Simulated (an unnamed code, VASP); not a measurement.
## One calculation of Zn, two programs

File POSCAR:

```
Zn
1.0
    2.2218679943     -1.2817756984      0.0000000000
    2.2218679943      1.2817756984      0.0000000000
   -1.5592234140      0.0000000000      7.1513784527
Zn
3
Direct
    0.7780178600      0.7780178600      0.3345049800
    0.2219821400      0.2219821400      0.6654950200
    0.0000000000      0.0000000000      0.0000000000
```

The input INCAR.step1:

```
SYSTEM = Zn
PREC = Accurate
ENCUT = 520
ISMEAR = -1
SIGMA = 0.05
LREAL = .FALSE.
LASPH = .TRUE.
NELM = 100
NBANDS = 25
GGA = PE
ALGO = Normal
EDIFF = 1E-4
LWAVE = .TRUE.
LCHARG = .FALSE.
```

File INCAR.step2:

```
SYSTEM = Zn
PREC = Accurate
ENCUT = 520
EDIFF = 1E-6
ISMEAR = -1
SIGMA = 0.05
LREAL = .FALSE.
LASPH = .TRUE.
NELM = 100
ALGO = Normal
ISIF = 2
LWAVE = .FALSE.
LCHARG = .FALSE.
METAGGA = R2SCAN
LMIXTAU = .TRUE.
NBANDS = 25
ISTART = 1
```

The input KPOINTS:

```
Automatic mesh
0
G
  12 12 4
  0 0 0
```

The input input.yaml:

```yaml
crystal:
  lattice:
    - [2.2218679943, -1.2817756984, 0.0]
    - [2.2218679943, 1.2817756984, 0.0]
    - [-1.559223414, 0.0, 7.1513784527]
  atoms:
    - { symbol: Zn, position: [0.77801786, 0.77801786, 0.33450498] }
    - { symbol: Zn, position: [0.22198214, 0.22198214, 0.66549502] }
    - { symbol: Zn, position: [0.0, 0.0, 0.0] }
hamiltonian:
  xc: r2scan
  pseudopotentials: { kind: paw }
kpoints:
  mp_grid: { grid: [12, 12, 4] }
scf:
  occupations: { method: fermi_dirac, width: 0.05 }
output:
  forces: true
  stress: true
  eigenvalues: true
```

Alike in both runs: task single point; functional r2SCAN; k mesh 12 × 12 × 4; occupations fermi-dirac, width 0.05 eV; no spin polarisation.

|  | VASP | unnamed code |
| --- | --- | --- |
| version | VASP 6.6.1 | unnamed code |
| potentials or method | VASP PAW PBE potentials, release 64 (Zn) | unnamed-code PAW |
| plane-wave cutoff (eV) | 520 | 500 |
| valence electrons in the cell | 36 | 36 |

```tsv
	VASP	unnamed code	unnamed code less VASP
gap on the k mesh at the Fermi level (eV)	none	none	-
pressure (GPa)	6.8	6.3	-0.51
traceless stress, the component that is largest in VASP (GPa)	2.42	2.77	+0.355
rms of the force components (eV/Å)	0.005	0.006	+0.0008
```

VASP's potentials were made for PBE, not for r2SCAN. Atom by atom the forces differ by 0.006 eV/Å (rms over components). A gap of «none» marks a metal or a gap that the smearing closes. The functional is the same, so the differences come from potentials, cutoffs and numerics.

Run times:

- unnamed code: 9.4 s of wall time on 2 threads of an Intel Xeon Platinum 8259CL (Skylake/Cascade Lake), started by `dft run input.yaml --threads 2 --pin off --max-ram 5632MiB --backend cpu --events-out ev --progress --plain --runs-dir out`.

Each time is that of a single run on a shared host, so it is rough. A time includes anything else that the run computed. The unnamed code was a development build.
